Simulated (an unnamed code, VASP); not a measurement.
# One calculation of TaGe3, two programs

```
Ta Ge
1.0
    -1.98798    1.98798    4.44068
     1.98798   -1.98798    4.44068
     1.98798    1.98798   -4.44068
Ta Ge
1 3
Direct
  0.00000 0.00000 0.00000
  0.50000 0.50000 0.00000
  0.25000 0.75000 0.50000
  0.75000 0.25000 0.50000
```

Alike in both runs: task relaxation of cell and atoms; functional PBE; k mesh 16 × 16 × 16; occupations gaussian, width 0.1 eV; no spin polarisation.

```csv
,VASP,unnamed code
version,VASP 6.6.1,unnamed code
potentials or method,"VASP PAW PBE potentials, release 64 (Ta_pv, Ge_d)","scalar-relativistic, plane waves, PAW"
plane-wave cutoff (eV),600,420
valence electrons in the cell,53,55
```

The unnamed code gave:

* gap on the k mesh at the Fermi level, each at its own relaxed structure (eV): none
* relaxed volume (Å³/atom): 17.52
* relaxed length of the cell vector where the two differ most in proportion (Å): 5.367

Problem. Which values does VASP return?

Solution. gap on the k mesh at the Fermi level, each at its own relaxed structure (eV): none; relaxed volume (Å³/atom): 17.55; relaxed length of the cell vector where the two differ most in proportion (Å): 5.370.

A gap of «none» marks a metal or a gap that the smearing closes. VASP's potentials hold 53 valence electrons a cell and the unnamed code's 55, so a difference there can come from the potentials and not from the codes.

Neither program's run includes spin-orbit coupling.

Time and hardware:

- unnamed code: 6.3 min of wall time on 1 thread of an Intel Xeon Platinum 8259CL (Skylake/Cascade Lake), started by `dft run input.yaml --threads 1 --pin off --max-ram 2560MiB --backend cpu --events-out ev --progress --plain --runs-dir out`.

Each time is that of a single run on a shared host, so it is rough. The unnamed code's time covers its whole relaxation, of 5 steps. The unnamed code was a development build.
